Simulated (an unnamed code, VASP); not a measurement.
Al3B2N: VASP beside the unnamed code

```
CELL_PARAMETERS angstrom
3.47750 -3.60893 0.00000
3.47750 3.60893 0.00000
0.00000 0.00000 2.99521
ATOMIC_POSITIONS crystal
Al 0.00000 0.00000 0.00000
Al 0.50000 0.00000 0.50000
Al 0.00000 0.50000 0.50000
B 0.31196 0.68804 0.00000
B 0.68804 0.31196 0.00000
N 0.50000 0.50000 0.00000
```

Change from the starting cell: species swapped into the NaH2Pd3 type (Cmmm, No. 65).

Alike in both runs: functional PBE; k mesh 8 × 8 × 12; occupations gaussian, width 0.1 eV; no spin polarisation.

The unnamed code relaxed the structure, and its values are those at the end. VASP's run is a single point on that final structure, the one shown.

|  | VASP | unnamed code |
| --- | --- | --- |
| version | VASP 6.6.1 | unnamed code |
| potentials or method | VASP PAW PBE potentials, release 64 (Al, B, N) | scalar-relativistic, plane waves, PAW |
| plane-wave cutoff (eV) | 520 | 420 |
| valence electrons in the cell | 20 | 20 |

|  | VASP | unnamed code | unnamed code less VASP |
| --- | --- | --- | --- |
| gap on the k mesh at the Fermi level (eV) | none | none | - |
| pressure (GPa) | -0.1 | 0.0 | +0.07 |

A gap of «none» marks a metal or a gap that the smearing closes. With one functional, cell and mesh, what is left measures potentials, basis and numerics.

How long it took:

|  | VASP | unnamed code |
| --- | --- | --- |
| wall time | not given | 88 s |
| run on | 1 core | 1 thread |
| processor | AMD EPYC 9R45 (Zen 5) | Arm Neoverse V2 |
| launch command | `mpirun -np 1 vasp_std > vasp.out` | `dft run input.yaml --threads 1 --pin off --max-ram 2560MiB --backend cpu --events-out ev --progress --plain --runs-dir out` |

Each run was timed once on a host shared with other jobs, which can slow it. The unnamed code's time covers its whole relaxation, of 9 steps. The unnamed code was a development build.
